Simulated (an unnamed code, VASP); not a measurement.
# Fe: VASP beside the unnamed code

```
Fe
1.0
     0.00000    2.37809    2.37809
     2.37809    0.00000    2.37809
     2.37809    2.37809    0.00000
Fe
2
Direct
  0.12500 0.12500 0.12500
  0.87500 0.87500 0.87500
```

Alike in both runs: functional LDA; k mesh 11 × 11 × 11; occupations fermi-dirac, width 0.1 eV; no spin polarisation.

The unnamed code relaxed the structure, and its values are those at the end. VASP's run is a single point on that final structure, the one shown.

```csv
,VASP,unnamed code
version,VASP 6.6.1,unnamed code
potentials or method,"VASP PAW LDA potentials, release 64 (Fe_sv), cutoff 600 eV","plane waves (420 eV) with PAW, scalar-relativistic"
valence electrons in the cell,32,32
```

The unnamed code gave:

* pressure (GPa): 0.0

Q: Estimate VASP's values.

A: Pressure (GPa): -2.6.

LDA's correlation is that of Perdew and Zunger in VASP and of Perdew and Wang (1992) in the unnamed code.

Cost of the runs:

- unnamed code: 5 s of wall time on 2 threads of an Arm Neoverse V1.

Each run was timed once on a host shared with other jobs, which can slow it. The unnamed code's time covers its whole relaxation, of 5 steps. The unnamed code was a development build. These times show the scale of the cost.
